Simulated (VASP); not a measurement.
# C9O in VASP: relaxation of the atoms with PBE+D3(BJ)

Aim: the relaxation of the atoms of C9O with PBE+D3(BJ).

Program: VASP 6.6.1. These are calculated values, not measurements. Logs are shortened: lines on timing, memory, paths and dates and some standing lists are left out, and cuts for length are marked.

### 1 The cell of the first run

The cell holds a slab with vacuum, 10 atoms: a = 4.931 Å, b = 4.931 Å, c = 16.650 Å, α = 90.00°, β = 90.00°, γ = 120.00°.

### 2 Relaxation of the atoms, PBE+D3(BJ)

INCAR reads:

```
SYSTEM = C9O
  ALGO = Normal
  DIPOL = 0.5 0.5 0.275
  EDIFF = 1E-7
  EDIFFG = -0.025
  ENCUT = 520
  GGA = PE
  GGA_COMPAT = .False.
  IBRION = 2
  IDIPOL = 3
  ISIF = 2
  ISMEAR = 0
  IVDW = 12
  LASPH = .True.
  LCHARG = .False.
  LDIPOL = .True.
  LREAL = .False.
  LWAVE = .False.
  NELM = 120
  NELMDL = -8
  NELMIN = 4
  NSW = 36
  PREC = Accurate
  SIGMA = 0.1
```

KPOINTS reads:

```
k-points
0
Gamma
  6 6 1
  0 0 0
```

POSCAR reads:

```
C9O
1.0
    4.9313048819      0.0000000000      0.0000000000
   -2.4656524409      4.2706353015      0.0000000000
    0.0000000000      0.0000000000     16.6500331942
C O
9 1
Selective dynamics
Direct
    0.3333333333      0.1666666667      0.2402417549  F F F
    0.3333333333      0.6666666667      0.2402417549  F F F
    0.8333333333      0.1666666667      0.2402417549  F F F
    0.8333333333      0.6666666667      0.2402417549  F F F
    0.1666666667      0.3333333333      0.2402397613  F F F
    0.1666666667      0.8333333333      0.2402397613  F F F
    0.6666666667      0.3333333333      0.2402397613  F F F
    0.6666666667      0.8333333333      0.2402397613  F F F
    0.3333333333      0.2500000000      0.3795808165  F F T
    0.3333333333      0.2500000000      0.4486497478  F F T
```

Potentials or basis: VASP PAW PBE potentials, release 64 (C, O).

Run with:

```
$ cat potpaw_PBE.64/C/POTCAR potpaw_PBE.64/O/POTCAR > POTCAR
$ mpirun -np 1 vasp_std > vasp.out
```

OUTCAR:

```text
SYSTEM = C9O
   EDIFF = 1E-7
   EDIFFG = -0.025
   ENCUT = 520
   GGA = PE
   IBRION = 2
   ISIF = 2
   ISMEAR = 0
   IVDW = 12
   LASPH = .True.
   LREAL = .False.
   NELM = 120
   NELMDL = -8
   NELMIN = 4
   NSW = 36
   PREC = Accurate
 IVDW          = 12

 ion  position               nearest neighbor table
   1  0.333  0.167  0.240-   5 1.42   6 1.42   7 1.42
   2  0.333  0.667  0.240-   6 1.42   5 1.42   8 1.42
   3  0.833  0.167  0.240-   7 1.42   8 1.42   5 1.42
   4  0.833  0.667  0.240-   8 1.42   7 1.42   6 1.42
   5  0.167  0.333  0.240-   1 1.42   2 1.42   3 1.42
   6  0.167  0.833  0.240-   2 1.42   1 1.42   4 1.42
   7  0.667  0.333  0.240-   3 1.42   4 1.42   1 1.42
   8  0.667  0.833  0.240-   4 1.42   3 1.42   2 1.42
   9  0.333  0.250  0.380-  10 1.15
  10  0.333  0.250  0.449-   9 1.15

  LATTYP: Found a hexagonal cell.
 ALAT       =     4.9313048819
 C/A-ratio  =     3.3763950096

  Lattice vectors:

 A1 = (   4.9313048819,   0.0000000000,   0.0000000000)
 A2 = (  -2.4656524409,   4.2706353015,   0.0000000000)
 A3 = (   0.0000000000,   0.0000000000,  16.6500331942)

Analysis of symmetry for initial positions (statically):
=====================================================================
 Subroutine PRICEL returns:
 Original cell was already a primitive cell.

 Routine SETGRP: Setting up the symmetry group for a
 hexagonal supercell.

 Subroutine GETGRP returns: Found  1 space group operations
 (whereof  1 operations were pure point group operations)
 out of a pool of 24 trial point group operations.

The static configuration has the point symmetry C_1 .

Analysis of symmetry for dynamics (positions and initial velocities):
=====================================================================
 Subroutine PRICEL returns:
 Original cell was already a primitive cell.

 Routine SETGRP: Setting up the symmetry group for a
 hexagonal supercell.

 Subroutine GETGRP returns: Found  1 space group operations
 (whereof  1 operations were pure point group operations)
 out of a pool of 24 trial point group operations.

The dynamic configuration has the point symmetry C_1 .

Analysis of constrained symmetry for selective dynamics:
=====================================================================
 Subroutine PRICEL returns:
 Original cell was already a primitive cell.

 Routine SETGRP: Setting up the symmetry group for a
 hexagonal supercell.

 Subroutine GETGRP returns: Found  1 space group operations
 (whereof  1 operations were pure point group operations)
 out of a pool of 24 trial point group operations.

The constrained configuration has the point symmetry C_1 .

 Subroutine INISYM returns: Found  1 space group operations
 (whereof  1 operations are pure point group operations),
 and found     1 'primitive' translations

----------------------------------------------------------------------------------------

                                     Primitive cell

  volume of cell :     350.6464

  direct lattice vectors                    reciprocal lattice vectors
     4.931304882  0.000000000  0.000000000     0.202786083  0.117078599  0.000000000
    -2.465652441  4.270635301  0.000000000     0.000000000  0.234157199  0.000000000
     0.000000000  0.000000000 16.650033194     0.000000000  0.000000000  0.060059940

  length of vectors
     4.931304882  4.931304882 16.650033194     0.234157199  0.234157199  0.060059940

  position of ions in fractional coordinates (direct lattice)
     0.333333333  0.166666667  0.240241755
     0.333333333  0.666666667  0.240241755
     0.833333333  0.166666667  0.240241755
     0.833333333  0.666666667  0.240241755
     0.166666667  0.333333333  0.240239761
     0.166666667  0.833333333  0.240239761
     0.666666667  0.333333333  0.240239761
     0.666666667  0.833333333  0.240239761
     0.333333333  0.250000000  0.379580817
     0.333333333  0.250000000  0.448649748

  ion indices of the primitive-cell ions
   primitive index   ion index
                 1           1
                 2           2
                 3           3
                 4           4
                 5           5
                 6           6
                 7           7
                 8           8
                 9           9
                10          10

----------------------------------------------------------------------------------------

 KPOINTS: k-points

Automatic generation of k-mesh.
 Grid dimensions read from file:
 generate k-points for:    6    6    1

 Generating k-lattice:

  Cartesian coordinates                     Fractional coordinates (reciprocal lattice)
     0.033797680  0.019513100  0.000000000     0.166666667  0.000000000  0.000000000
     0.000000000  0.039026200  0.000000000     0.000000000  0.166666667  0.000000000
     0.000000000  0.000000000  0.060059940     0.000000000  0.000000000  1.000000000

  Length of vectors
     0.039026200  0.039026200  0.060059940

  Shift w.r.t. Gamma in fractional coordinates (k-lattice)
     0.000000000  0.000000000  0.000000000

 Subroutine IBZKPT returns following result:
 ===========================================

 Found     20 irreducible k-points:

 Following reciprocal coordinates:
            Coordinates               Weight
  0.000000  0.000000  0.000000      1.000000
  0.166667 -0.000000  0.000000      2.000000
  0.000000  0.166667  0.000000      2.000000
 -0.166667  0.166667  0.000000      2.000000
  0.333333  0.000000  0.000000      2.000000
  0.000000  0.333333  0.000000      2.000000
[... 12 lines left out ...]
  0.500000 -0.166667  0.000000      2.000000
  0.333333  0.333333  0.000000      2.000000
   k-points           NKPTS =     20   k-points in BZ     NKDIM =     20   number of bands    NBANDS=     27
   number of dos      NEDOS =    301   number of ions     NIONS =     10
   total plane-waves  NPLWV = 201600
   dimension x,y,z NGX =    40 NGY =   40 NGZ =  126
   dimension x,y,z NGXF=    80 NGYF=   80 NGZF=  252
   ions per type =               9   1
   NGX,Y,Z   is equivalent  to a cutoff of  13.48, 13.48, 12.58 a.u.
   NGXF,Y,Z  is equivalent  to a cutoff of  26.97, 26.97, 25.16 a.u.
 SYSTEM =  C9O
   PREC   = accura    normal or accurate (medium, high low for compatibility)
   ISTART =      0    job   : 0-new  1-cont  2-samecut
   ICHARG =      2    charge: 1-file 2-atom 10-const
   ISPIN  =      1    spin polarized calculation?
   LNONCOLLINEAR =      F non collinear calculations
   LSORBIT =      F    spin-orbit coupling
   LASPH  =      T    aspherical Exc in radial PAW
   ENCUT  =  520.0 eV  38.22 Ry    6.18 a.u.   9.17  9.17 30.96*2*pi/ulx,y,z
   NELM   =    120;   NELMIN=  4; NELMDL= -8     # of ELM steps
   EDIFF  = 0.1E-06   stopping-criterion for ELM
   LREAL  =      F    real-space projection
   EDIFFG = -.3E-01   stopping-criterion for IOM
   NSW    =     36    number of steps for IOM
   IBRION =      2    ionic relax: 0-MD 1-quasi-New 2-CG
   NFREE  =      1    steps in history (QN), initial steepest desc. (CG)
   ISIF   =      2    stress and relaxation
   ISYM   =      2    0-nonsym 1-usesym 2-fastsym
   POTIM  = 0.5000    time-step for ionic-motion
   TEBEG  =    0.0;   TEEND  =   0.0 temperature during run
   PSTRESS=    0.0 pullay stress
   NELECT =      42.0000    total number of electrons
   NUPDOWN=      -1.0000    fix difference up-down
   EMIN   =  10.00;   EMAX   =-10.00  energy-range for DOS
   EFERMI =   0.00;   METHOD = LEGACY
   ISMEAR =     0;   SIGMA  =   0.10  broadening in eV -4-tet -1-fermi 0-gaus
   EFERMI_NEDOS =   21; number of points for ismear=-14 and -15
   IALGO  =     38    algorithm
   IMIX   =      4    mixing-type and parameters
     AMIX     =   0.40;   BMIX     =  1.00
     AMIX_MAG =   1.60;   BMIX_MAG =  1.00
  volume/ion in A,a.u.               =      35.06       236.63
  Fermi-wavevector in a.u.,A,eV,Ry     =   0.806990  1.524990  8.860559  0.651233
  Thomas-Fermi vector in A             =   1.915526
   LORBIT       =      0    0 simple, 1 ext, 2 COOP (PROOUT), +10 PAW based schemes
   GGA     = PE    functional components
   LHFCALC =     F    Hartree Fock is set to
   AEXX    =    0.0000 exact exchange contribution
   IVDW    =    12    specifies the selected vdW correction
   LEPSILON=     F    determine dielectric tensor
   LRPA    =     F    only Hartree local field effects (RPA)
 conjugate gradient relaxation of ions
 non-spin polarized calculation
 Gauss-broadening in eV      SIGMA  =   0.10
  energy-cutoff  :      520.00
  volume of cell :      350.65
 maximum number of plane-waves:      9451
 NGX is ok and might be reduce to    40

--------------------------------------- Ionic step        1  -------------------------------------------

 number of electron      41.9999997 magnetization

 Free energy of the ion-electron system (eV)
  ---------------------------------------------------
  ext. energy  EPLUGINS =         0.00000000
  ---------------------------------------------------
  free energy    TOTEN  =       -87.75349723 eV

  energy without entropy =      -87.75126878  energy(sigma->0) =      -87.75238300

------------------------ aborting loop because EDIFF is reached ----------------------------------------

 Edisp (eV)   -0.92863

 E8    (eV) :    -0.2833

  FORCE on cell =-STRESS in cart. coord.  units (eV):
  Direction    XX          YY          ZZ          XY          YZ          ZX
  --------------------------------------------------------------------------------------
  -------------------------------------------------------------------------------------
  Total       0.66701    -0.55464     5.05544    -0.51716     0.39499     0.02938
  in kB       3.04773    -2.53425    23.09936    -2.36300     1.80478     0.13422
  external pressure =        7.87 kB  Pullay stress =        0.00 kB
[... 121 lines left out ...]
  FREE ENERGIE OF THE ION-ELECTRON SYSTEM (eV)
  ---------------------------------------------------
  free  energy   TOTEN  =       -88.7068779927 eV

  energy  without entropy=      -88.7042720340  energy(sigma->0) =      -88.70557501

 dipolmoment           0.000000      0.000000      0.001020 electrons x Angstroem

[... ionic steps 4 to 24 ...]

--------------------------------------- Ionic step       25  -------------------------------------------

 number of electron      41.9999998 magnetization

------------------------ aborting loop because EDIFF is reached ----------------------------------------

 Edisp (eV)   -0.83154

 E8    (eV) :    -0.2510
[... 39 lines left out ...]
--------------------------------------- Ionic step       26  -------------------------------------------

 number of electron      41.9999998 magnetization

------------------------ aborting loop because EDIFF is reached ----------------------------------------

 vacuum level on the upper side and lower side of the slab       (xc-potential included)        -0.221        -0.032

 Edisp (eV)   -0.83132

 E8    (eV) :    -0.2509

  FORCE on cell =-STRESS in cart. coord.  units (eV):
  Direction    XX          YY          ZZ          XY          YZ          ZX
  --------------------------------------------------------------------------------------
  -------------------------------------------------------------------------------------
  Total       0.20772     0.16716    -0.03386    -0.01764     0.02118     0.00020
  in kB       0.94911     0.76380    -0.15470    -0.08060     0.09676     0.00091
  external pressure =        0.52 kB  Pullay stress =        0.00 kB
[... 29 lines left out ...]
  energy  without entropy=      -89.3929878914  energy(sigma->0) =      -89.39611976

--------------------------------------- Ionic step       27  -------------------------------------------

 number of electron      41.9999999 magnetization

 dipolmoment           0.000000      0.000000     -0.018435 electrons x Angstroem

 Free energy of the ion-electron system (eV)
  ---------------------------------------------------
  ext. energy  EPLUGINS =         0.00000000
  ---------------------------------------------------
  free energy    TOTEN  =       -88.56845564 eV

  energy without entropy =      -88.56219170  energy(sigma->0) =      -88.56532367

 E-fermi :  -1.8784     XC(G=0):  -3.5793

 val. band max:       -1.8811275065   @ k =   0.3333   0.3333   0.0000
 cond. band min:      -1.8755735555   @ k =   0.3333   0.3333   0.0000
 fundamental gap:      0.0055539509
 Fermi energy:        -1.8783505309

 k-point     1 :       0.0000    0.0000    0.0000
  band No.  band energies     occupation
      1     -27.1900      2.00000
      2     -21.4002      2.00000
      3     -16.1601      2.00000
      4     -16.1574      2.00000
      5     -16.1542      2.00000
      6     -15.1176      2.00000
[... 589 lines left out ...]
     26       3.5314      0.00000
     27       4.3698      0.00000

------------------------ aborting loop because EDIFF is reached ----------------------------------------

 vacuum level on the upper side and lower side of the slab       (xc-potential included)        -0.127         0.064

 Edisp (eV)   -0.83082

 E8    (eV) :    -0.2508

  FORCE on cell =-STRESS in cart. coord.  units (eV):
  Direction    XX          YY          ZZ          XY          YZ          ZX
  --------------------------------------------------------------------------------------
  -------------------------------------------------------------------------------------
  Total       0.20730     0.16755    -0.12377    -0.01727     0.02078     0.00015
  in kB       0.94719     0.76557    -0.56553    -0.07893     0.09493     0.00070
  external pressure =        0.38 kB  Pullay stress =        0.00 kB
[... 25 lines left out ...]
  FREE ENERGIE OF THE ION-ELECTRON SYSTEM (eV)
  ---------------------------------------------------
  free  energy   TOTEN  =       -89.3992709878 eV

  energy  without entropy=      -89.3930070470  energy(sigma->0) =      -89.39613902

 reached required accuracy - stopping structural energy minimisation

 vacuum level on the upper side and lower side of the slab         2.157         2.366
```

Wall time 54 min (1 thread of Intel Xeon 6975P-C (Granite Rapids), shared host); peak memory 0.6 GiB.

Results:

```
Free energy                : -89.3993 eV
Energy gained by relaxing  : 71.7 meV/atom
Ionic steps                : 27
Band gap on the k mesh     : 0.01 eV
Dispersion energy per atom : -0.083 eV
```

Step by step:
| step | energy change (eV) | largest force on free atoms (eV/Å) | pressure (GPa) |
| --- | --- | --- | --- |
| 1 | 0.0000 | 2.6272 | 0.79 |
| 2 | 1.1967 | 25.0855 | 4.49 |
| 3 | -0.0247 | 2.1925 | 1.18 |
| 4 | -0.1653 | 2.3261 | 1.07 |
| 5 | -0.4445 | 2.8075 | 0.86 |
| 6 | -0.3046 | 6.3935 | -0.65 |
| 7 | -0.4777 | 1.0607 | 0.36 |
| 8 | -0.4939 | 1.3700 | 0.28 |
| 9 | -0.5296 | 2.2628 | 0.04 |
| 10 | -0.5498 | 3.8973 | -0.39 |
| 11 | -0.5525 | 3.8614 | -0.38 |
| 12 | -0.5605 | 3.7532 | -0.37 |
| 13 | -0.5758 | 3.5346 | -0.35 |
| 14 | -0.6035 | 3.0884 | -0.30 |
| 15 | -0.6481 | 2.1726 | -0.18 |
| 16 | -0.6970 | 0.2147 | 0.09 |
| 17 | -0.7025 | 0.8490 | 0.23 |
| 18 | -0.7057 | 0.6114 | 0.18 |
| 19 | -0.7115 | 0.1455 | 0.05 |
| 20 | -0.7075 | 1.3902 | -0.19 |
| 21 | -0.7124 | 0.5450 | -0.02 |
| 22 | -0.7144 | 0.4098 | -0.01 |
| 23 | -0.7168 | 0.1146 | 0.03 |
| 24 | -0.7171 | 0.0293 | 0.05 |
| 25 | -0.7171 | 0.0456 | 0.05 |
| 26 | -0.7171 | 0.0569 | 0.05 |
| 27 | -0.7171 | 0.0156 | 0.04 |

Final structure:
```
C O
1.0
     4.93130    0.00000    0.00000
    -2.46565    4.27064    0.00000
     0.00000    0.00000   16.65003
C O
9 1
Direct
  0.33333 0.16667 0.24024
  0.33333 0.66667 0.24024
  0.83333 0.16667 0.24024
  0.83333 0.66667 0.24024
  0.16667 0.33333 0.24024
  0.16667 0.83333 0.24024
  0.66667 0.33333 0.24024
  0.66667 0.83333 0.24024
  0.33333 0.25000 0.44469
  0.33333 0.25000 0.51338
```
